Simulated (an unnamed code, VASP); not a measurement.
# Two plane-wave programs on In3Se

File INCAR:

```
SYSTEM = In3Se
PREC = Accurate
ENCUT = 520
EDIFF = 1E-6
ISMEAR = 0
SIGMA = 0.15
LREAL = .FALSE.
LASPH = .TRUE.
NELM = 100
ALGO = Normal
ISIF = 2
LWAVE = .FALSE.
LCHARG = .FALSE.
GGA = PS
IVDW = 12
NBANDS = 30
```

File KPOINTS:

```
regular mesh
0
G
  12 12 12
  0 0 0
```

Contents of POSCAR:

```
In3Se
1.0
    4.6507086231      0.0000000000      0.0000000000
    0.0000000000      4.6507086231      0.0000000000
    0.0000000000      0.0000000000      4.4646802782
In Se
3 1
Direct
    0.0000000000      0.5000000000      0.5000000000
    0.5000000000      0.0000000000      0.5000000000
    0.5000000000      0.5000000000      0.0000000000
    0.0000000000      0.0000000000      0.0000000000
```

Input for the unnamed code:

```yaml
crystal:
  lattice:
    - [4.6507086231, 0.0, 0.0]
    - [0.0, 4.6507086231, 0.0]
    - [0.0, 0.0, 4.4646802782]
  atoms:
    - { symbol: In, position: [0.0, 0.5, 0.5] }
    - { symbol: In, position: [0.5, 0.0, 0.5] }
    - { symbol: In, position: [0.5, 0.5, 0.0] }
    - { symbol: Se, position: [0.0, 0.0, 0.0] }
basis:
  ecutwfc: 420
kpoints:
  mp_grid: { grid: [12, 12, 12] }
hamiltonian:
  xc: pbesol
  dispersion: d3bj
scf:
  occupations: { method: gaussian, width: 0.15 }
output:
  forces: true
  stress: true
  eigenvalues: true
```

Alike in both runs: task single point; functional PBEsol; dispersion D3(BJ); k mesh 12 × 12 × 12; occupations gaussian, width 0.15 eV; no spin polarisation.

```csv
,VASP,unnamed code
version,VASP 6.6.1,unnamed code
potentials or method,"VASP PAW PBE potentials, release 64 (In_d, Se)","scalar-relativistic, plane waves, PAW"
plane-wave cutoff (eV),520,420
valence electrons in the cell,45,55
```

```csv
,VASP,unnamed code,unnamed code less VASP
gap on the k mesh at the Fermi level (eV),none,none,-
pressure (GPa),0.0,0.0,+0.01
"traceless stress, the component that is largest in VASP (GPa)",0.08,0.08,0.000
```

VASP's potentials were made for PBE, not for PBEsol. A gap of «none» marks a metal or a gap that the smearing closes. VASP's potentials hold 45 valence electrons a cell and the unnamed code's 55, so a difference there can come from the potentials and not from the codes.

Cost of the runs:

|  | unnamed code | VASP |
| --- | --- | --- |
| wall time | 17 s | not given |
| run on | 1 thread | 1 core |
| processor | Intel Xeon 6975P-C (Granite Rapids) | Intel Xeon Platinum 8259CL (Skylake/Cascade Lake) |
| launch command | `dft run input.yaml --threads 1 --pin off --max-ram 2560MiB --backend cpu --events-out ev --progress --plain --runs-dir out` | `mpirun -np 1 vasp_std > vasp.out` |

Each run was timed once on a shared host, so it is rough. A time includes anything else that the run computed. The unnamed code was a development build. These times show the scale of the cost.
